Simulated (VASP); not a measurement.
# CuO (Cccm) in VASP: single point with PBE

Aim: the single point of CuO with PBE.

Program: VASP 6.6.1. These are calculated values, not measurements. Logs are shortened: lines on timing, memory, paths and dates and some standing lists are left out, and cuts for length are marked.

## Step 1: The cell of the first run

The structure is orthorhombic, space group Cccm (No. 66). Conventional cell: a = 3.982 Å, b = 4.307 Å, c = 5.156 Å, α = 90.00°, β = 90.00°, γ = 90.00°. Within 2.6 Å of Cu (site symmetry 2/m) lie 4 O at 1.95 Å. O (site symmetry 222) has 4 Cu at 1.95 Å and 2 O at 2.58 Å within 2.6 Å.

## Step 2: Single point, PBE, collinear spin

INCAR

```
PREC = Accurate
ENCUT = 820
EDIFF = 1E-6
ISMEAR = 0
SIGMA = 0.1
LREAL = False
LASPH = True
NELM = 200
ALGO = Normal
ISIF = 2
LWAVE = False
LCHARG = False
ISPIN = 2
MAGMOM = -1 -1 0 0
LORBIT = 11
LMAXMIX = 4
GGA = PE
NBANDS = 37
GGA_COMPAT = False
```

KPOINTS

```
regular mesh
0
Gamma
  6 6 4
```

POSCAR

```
CuO
1.0
    1.9909679900     -2.1535499100      0.0000000000
    1.9909679900      2.1535499100      0.0000000000
    0.0000000000      0.0000000000      5.1559281300
Cu O
2 2
Direct
    0.0000000000      0.5000000000      0.5000000000
    0.5000000000      0.0000000000      0.0000000000
    0.5000000000      0.5000000000      0.7500000000
    0.5000000000      0.5000000000      0.2500000000
```

Potentials or basis: VASP PAW PBE potentials, release 64 (Cu_sv_GW, O).

On the command line:

```sh
$ cat potpaw_PBE.64/Cu_sv_GW/POTCAR potpaw_PBE.64/O/POTCAR > POTCAR
$ mpirun -np 1 vasp_std > vasp.out
```

OUTCAR:

```text
PREC = Accurate
   ENCUT = 820
   EDIFF = 1E-6
   ISMEAR = 0
   LREAL = False
   LASPH = True
   NELM = 200
   ISIF = 2
   ISPIN = 2
   LORBIT = 11
   GGA = PE

 ion  position               nearest neighbor table
   1  0.000  0.500  0.500-   3 1.95   4 1.95   3 1.95   4 1.95
   2  0.500  0.000  0.000-   3 1.95   4 1.95   3 1.95   4 1.95
   3  0.500  0.500  0.750-   1 1.95   2 1.95   2 1.95   1 1.95
   4  0.500  0.500  0.250-   1 1.95   2 1.95   2 1.95   1 1.95

  LATTYP: Found a base centered orthorhombic cell.
 ALAT       =     3.9819359800
 B/A-ratio  =     1.0816597358
 C/A-ratio  =     1.2948294889

  Lattice vectors:

 A1 = (   1.9909679900,  -2.1535499100,   0.0000000000)
 A2 = (   1.9909679900,   2.1535499100,   0.0000000000)
 A3 = (   0.0000000000,   0.0000000000,   5.1559281300)

Analysis of symmetry for initial positions (statically):
=====================================================================
 Subroutine PRICEL returns:
 Original cell was already a primitive cell.

 Routine SETGRP: Setting up the symmetry group for a
 base centered orthorhombic supercell.

 Subroutine GETGRP returns: Found  8 space group operations
 (whereof  4 operations were pure point group operations)
 out of a pool of  8 trial point group operations.

The static configuration has the point symmetry C_2h.
 The point group associated with its full space group is D_2h.

Analysis of symmetry for dynamics (positions and initial velocities):
=====================================================================
 Subroutine PRICEL returns:
 Original cell was already a primitive cell.

 Routine SETGRP: Setting up the symmetry group for a
 base centered orthorhombic supercell.

 Subroutine GETGRP returns: Found  8 space group operations
 (whereof  4 operations were pure point group operations)
 out of a pool of  8 trial point group operations.

The dynamic configuration has the point symmetry C_2h.
 The point group associated with its full space group is D_2h.

Analysis of structural, dynamic, and magnetic symmetry:
=====================================================================
 Subroutine PRICEL returns:
 Original cell was already a primitive cell.

 Routine SETGRP: Setting up the symmetry group for a
 base centered orthorhombic supercell.

 Subroutine GETGRP returns: Found  8 space group operations
 (whereof  4 operations were pure point group operations)
 out of a pool of  8 trial point group operations.

The overall configuration has the point symmetry C_2h.
 The point group associated with its full space group is D_2h.

 Subroutine INISYM returns: Found  8 space group operations
 (whereof  4 operations are pure point group operations),
 and found     1 'primitive' translations

----------------------------------------------------------------------------------------

                                     Primitive cell

  volume of cell :      44.2136

  direct lattice vectors                    reciprocal lattice vectors
     1.990967990 -2.153549910  0.000000000     0.251134123 -0.232174791  0.000000000
     1.990967990  2.153549910  0.000000000     0.251134123  0.232174791  0.000000000
     0.000000000  0.000000000  5.155928130     0.000000000  0.000000000  0.193951501

  length of vectors
     2.932870736  2.932870736  5.155928130     0.342013861  0.342013861  0.193951501

  position of ions in fractional coordinates (direct lattice)
     0.000000000  0.500000000  0.500000000
     0.500000000  0.000000000  0.000000000
     0.500000000  0.500000000  0.750000000
     0.500000000  0.500000000  0.250000000

  ion indices of the primitive-cell ions
   primitive index   ion index
                 1           1
                 2           2
                 3           3
                 4           4

----------------------------------------------------------------------------------------

 KPOINTS: regular mesh

Automatic generation of k-mesh.
 Grid dimensions read from file:
 generate k-points for:    6    6    4

 Generating k-lattice:

  Cartesian coordinates                     Fractional coordinates (reciprocal lattice)
     0.041855687 -0.038695798  0.000000000     0.166666667  0.000000000  0.000000000
     0.041855687  0.038695798  0.000000000     0.000000000  0.166666667  0.000000000
     0.000000000  0.000000000  0.048487875     0.000000000  0.000000000  0.250000000

  Length of vectors
     0.057002310  0.057002310  0.048487875

  Shift w.r.t. Gamma in fractional coordinates (k-lattice)
     0.000000000  0.000000000  0.000000000

 Subroutine IBZKPT returns following result:
 ===========================================

 Found     39 irreducible k-points:

 Following reciprocal coordinates:
            Coordinates               Weight
  0.000000  0.000000  0.000000      1.000000
  0.166667 -0.000000  0.000000      4.000000
  0.333333 -0.000000  0.000000      4.000000
  0.500000 -0.000000  0.000000      2.000000
  0.166667  0.166667  0.000000      2.000000
  0.333333  0.166667  0.000000      4.000000
[... 16 lines left out ...]
  0.333333  0.333333  0.250000      4.000000
  0.500000  0.333333  0.250000      8.000000
 [... further k-points ...]
   k-points           NKPTS =     39   k-points in BZ     NKDIM =     39   number of bands    NBANDS=     37
   number of dos      NEDOS =    301   number of ions     NIONS =      4
   total plane-waves  NPLWV =  37632
   dimension x,y,z NGX =    28 NGY =   28 NGZ =   48
   dimension x,y,z NGXF=    56 NGYF=   56 NGZF=   96
   ions per type =               2   2
   NGX,Y,Z   is equivalent  to a cutoff of  15.87, 15.87, 15.48 a.u.
   NGXF,Y,Z  is equivalent  to a cutoff of  31.74, 31.74, 30.95 a.u.
 SYSTEM =  unknown system
   PREC   = accura    normal or accurate (medium, high low for compatibility)
   ISTART =      0    job   : 0-new  1-cont  2-samecut
   ICHARG =      2    charge: 1-file 2-atom 10-const
   ISPIN  =      2    spin polarized calculation?
   LNONCOLLINEAR =      F non collinear calculations
   LSORBIT =      F    spin-orbit coupling
   LASPH  =      T    aspherical Exc in radial PAW
   ENCUT  =  820.0 eV  60.27 Ry    7.76 a.u.   6.85  6.85 12.04*2*pi/ulx,y,z
   NELM   =    200;   NELMIN=  2; NELMDL= -5     # of ELM steps
   EDIFF  = 0.1E-05   stopping-criterion for ELM
   LREAL  =      F    real-space projection
   EDIFFG = 0.1E-04   stopping-criterion for IOM
   NSW    =      0    number of steps for IOM
   IBRION =     -1    ionic relax: 0-MD 1-quasi-New 2-CG
   NFREE  =      0    steps in history (QN), initial steepest desc. (CG)
   ISIF   =      2    stress and relaxation
   ISYM   =      2    0-nonsym 1-usesym 2-fastsym
   POTIM  = 0.5000    time-step for ionic-motion
   TEBEG  =    0.0;   TEEND  =   0.0 temperature during run
   PSTRESS=    0.0 pullay stress
   NELECT =      50.0000    total number of electrons
   NUPDOWN=      -1.0000    fix difference up-down
   EMIN   =  10.00;   EMAX   =-10.00  energy-range for DOS
   EFERMI =   0.00;   METHOD = LEGACY
   ISMEAR =     0;   SIGMA  =   0.10  broadening in eV -4-tet -1-fermi 0-gaus
   EFERMI_NEDOS =   21; number of points for ismear=-14 and -15
   IALGO  =     38    algorithm
   IMIX   =      4    mixing-type and parameters
     AMIX     =   0.40;   BMIX     =  1.00
     AMIX_MAG =   1.60;   BMIX_MAG =  1.00
  volume/ion in A,a.u.               =      11.05        74.59
  Fermi-wavevector in a.u.,A,eV,Ry     =   1.705609  3.223134 39.580736  2.909102
  Thomas-Fermi vector in A             =   2.784798
   LORBIT       =     11    0 simple, 1 ext, 2 COOP (PROOUT), +10 PAW based schemes
   GGA     = PE    functional components
   LHFCALC =     F    Hartree Fock is set to
   AEXX    =    0.0000 exact exchange contribution
   IVDW    =     0    specifies the selected vdW correction
   LEPSILON=     F    determine dielectric tensor
   LRPA    =     F    only Hartree local field effects (RPA)
 spin polarized calculation
 Gauss-broadening in eV      SIGMA  =   0.10
  energy-cutoff  :      820.00
  volume of cell :       44.21
 maximum number of plane-waves:      2384
   NGX = 13   NGY = 13   NGZ = 25

 number of electron      49.9999989 magnetization      -0.0085090

 number of electron      49.9999989 magnetization       0.0000209

 Free energy of the ion-electron system (eV)
  ---------------------------------------------------
  ext. energy  EPLUGINS =         0.00000000
  ---------------------------------------------------
  free energy    TOTEN  =       -19.91223812 eV

  energy without entropy =      -19.90391204  energy(sigma->0) =      -19.90807508

 E-fermi :   4.9612     XC(G=0): -11.6767

 val. band max:        4.9467149066   @ k =   0.3333   0.1667   0.5000
 cond. band min:       4.9943549590   @ k =  -0.3333   0.1667   0.5000
 fundamental gap:      0.0476400524
 Fermi energy:         4.9611772695

 spin component 1

 k-point     1 :       0.0000    0.0000    0.0000
  band No.  band energies     occupation
      1    -107.7848      1.00000
      2    -107.7844      1.00000
      3     -65.2787      1.00000
      4     -65.2783      1.00000
      5     -65.2433      1.00000
      6     -65.2380      1.00000
[... 949 lines left out ...]
     36      22.3994      0.00000
     37      22.6168      0.00000

 [... further k-points ...]

 spin component 2

 k-point     1 :       0.0000    0.0000    0.0000
  band No.  band energies     occupation
      1    -107.7848      1.00000
      2    -107.7844      1.00000
      3     -65.2787      1.00000
      4     -65.2783      1.00000
      5     -65.2433      1.00000
      6     -65.2379      1.00000
[... 949 lines left out ...]
     36      22.3987      0.00000
     37      22.6160      0.00000

 [... further k-points ...]

------------------------ aborting loop because EDIFF is reached ----------------------------------------

  FORCE on cell =-STRESS in cart. coord.  units (eV):
  Direction    XX          YY          ZZ          XY          YZ          ZX
  --------------------------------------------------------------------------------------
  -------------------------------------------------------------------------------------
  Total        0.3128704      0.0319964      0.1797869     -0.0000000      0.0000000      0.0000000
  in kB       11.3375449      1.1594606      6.5149717     -0.0000000      0.0000000      0.0000000
  external PRESSURE =       6.3373257 kB  Pullay stress =       0.0000000 kB

 VOLUME and BASIS-vectors are now :
 -----------------------------------------------------------------------------
  energy-cutoff  :      820.00
  volume of cell :       44.21
      direct lattice vectors                 reciprocal lattice vectors
     1.990967990 -2.153549910  0.000000000     0.251134123 -0.232174791  0.000000000
     1.990967990  2.153549910  0.000000000     0.251134123  0.232174791  0.000000000
     0.000000000  0.000000000  5.155928130     0.000000000  0.000000000  0.193951501

 POSITION                                       TOTAL-FORCE (eV/Angst)
 -----------------------------------------------------------------------------------
      0.99548      1.07677      2.57796         0.000000      0.000000     -0.000000
      0.99548     -1.07677      0.00000        -0.000000      0.000000     -0.000000
      1.99097      0.00000      3.86695         0.000000     -0.000000      0.000000
      1.99097      0.00000      1.28898         0.000000     -0.000000     -0.000000
 -----------------------------------------------------------------------------------
    total drift:                                0.000000      0.000000     -0.000000

  FREE ENERGIE OF THE ION-ELECTRON SYSTEM (eV)
  ---------------------------------------------------
  free  energy   TOTEN  =       -19.9122381201 eV

  energy  without entropy=      -19.9039120431  energy(sigma->0) =      -19.90807508

 total charge

# of ion       s       p       d       f       tot
--------------------------------------------------
    1        2.249   6.365   8.847   0.012  17.474
    2        2.249   6.365   8.847   0.012  17.474
    3        1.573   3.382   0.000   0.000   4.955
    4        1.573   3.382   0.000   0.000   4.955
--------------------------------------------------
tot          7.645  19.494  17.694   0.025  44.857

 magnetization (x)

# of ion       s       p       d       f       tot
--------------------------------------------------
    1        0.000   0.000   0.000   0.000   0.000
    2        0.000   0.000   0.000   0.000   0.000
    3        0.000   0.000   0.000   0.000   0.000
    4        0.000   0.000   0.000   0.000   0.000
--------------------------------------------------
tot          0.000   0.000   0.000   0.000   0.000
```

Wall time 4.9 min (1 thread of AMD EPYC 7R43 (Zen 3), shared host); peak memory 0.31 GiB.

Results:

* Free energy: -19.9122 eV
* Pressure: 0.6 GPa
* Band gap on the k mesh: zero (filled and empty bands overlap)
* Net moment: 0.00 μB per cell
* Valence electrons inside the program's atomic spheres: Cu 17.47; O 4.96

Caveat: semilocal functionals often make such compounds metallic where correlation or magnetic order opens a gap, which also shifts bond lengths.

The gap in the log of VASP goes by the Fermi energy; the results here count the filled bands.